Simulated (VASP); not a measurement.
Wanted: the native input for a VASP 6.6.1 run.

* Task: single point
* Functional: PBE
* Potentials or basis: VASP PAW PBE potentials, release 64 (Dy_3, Rh_pv, N), 4f in core
* Cutoff: 600 eV
* k mesh: 6 × 6 × 4
* Occupations: gaussian, width 0.1 eV
* Spin: no spin polarisation
* Dipole correction: no
* Mended: yes
* Further INCAR settings: ALGO = Normal; EDIFF = 1e-06; NBANDS = 25

The structure of DyRhN2 lies in POSCAR:

```
DyRhN2
1.0
    2.8729604912      0.0000000000      0.0000000000
    0.0000000000      2.8729604912      0.0000000000
    0.0000000000      0.0000000000      5.5809985027
Dy Rh N
1 1 2
Direct
    0.0000000000      0.0000000000      0.5000000000
    0.0000000000      0.0000000000      0.0000000000
    0.5000000000      0.5000000000      0.2341580017
    0.5000000000      0.5000000000      0.7658419983
```

The cell was built from a structure type or drawn by symmetry, and may not be a known phase.

The input as run:

INCAR

```
SYSTEM = DyRhN2
PREC = Accurate
ENCUT = 600
EDIFF = 1E-6
ISMEAR = 0
SIGMA = 0.1
LREAL = .FALSE.
LASPH = .TRUE.
NELM = 200
ALGO = Normal
ISIF = 2
LWAVE = .FALSE.
LCHARG = .FALSE.
GGA = PE
NBANDS = 25
GGA_COMPAT = .FALSE.
LMAXMIX = 6
```

KPOINTS

```
Automatic mesh
0
G
  6 6 4
  0 0 0
```

Potentials or basis: VASP PAW PBE potentials, release 64 (Dy_3, Rh_pv, N), 4f in core.

Run with:

```bash
$ cat potpaw_PBE.64/Dy_3/POTCAR potpaw_PBE.64/Rh_pv/POTCAR potpaw_PBE.64/N/POTCAR > POTCAR
$ mpirun -np 1 vasp_std > vasp.out
```

It gave:

```yaml
Pressure: 0.3 GPa
Largest_force: 0.007 eV/Å
Band_gap_on_the_k_mesh: zero (bands 17 and 18 overlap by 2.09 eV)
```

Caveat: the k points lie up to 0.36 Å⁻¹ apart, too coarse for converged energies and pressures of a metal; spin-orbit coupling is left out, which moves the levels of the heavy elements; the 4f electrons are frozen in the core, so they carry no moment and show no levels; the run has no spin polarisation.

It took 31 s on 1 thread of Intel(R) Xeon(R) Platinum 8488C (Sapphire Rapids), on a shared host, peak memory 0.2 GiB.
